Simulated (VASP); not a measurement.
Here is a VASP 6.6.1 calculation.

The input INCAR:

```
PREC = Accurate
ENCUT = 520
EDIFF = 1E-8
ISMEAR = -1
SIGMA = 0.05
LREAL = False
LASPH = True
NELM = 80
ALGO = Normal
ISIF = 2
LWAVE = False
LCHARG = False
GGA = PE
LEFG = True
NBANDS = 13
```

Contents of KPOINTS:

```
Automatic mesh
0
Gamma
  13 13 13
```

The input POSCAR:

```
Ge
1.0
    2.7326463164      0.0000000000      0.0000000000
    0.0000000000      2.7326463164      0.0000000000
    0.0000000000      0.0000000000      2.6713929211
Ge
1
Direct
    0.0000000000      0.0000000000      0.0000000000
```

Potentials or basis: VASP PAW PBE potentials, release 64 (Ge_d).

Command:

```sh
$ cat potpaw_PBE.64/Ge_d/POTCAR > POTCAR
$ mpirun -np 1 vasp_std > vasp.out
```

Task: Predict the band gap on the k mesh.

Result: Zero (band 7 reaches 12.19 eV, above the bottom of band 8 at 3.54 eV).

Task: What does it give for the pressure?

Result: 0.1 GPa.

Stress tensor (GPa, compression positive):
```
-0.92  0.00  0.00
 0.00 -0.92  0.00
 0.00  0.00  2.00
```

Caveat: without QUAD_EFG the Cq values of the log hold for a quadrupole moment of 1 mb, not for the nuclei.

Timing: the VASP run behind this took 66 s of wall time on one MPI rank of Intel Xeon 8259CL. The host was shared, so the time is rough.
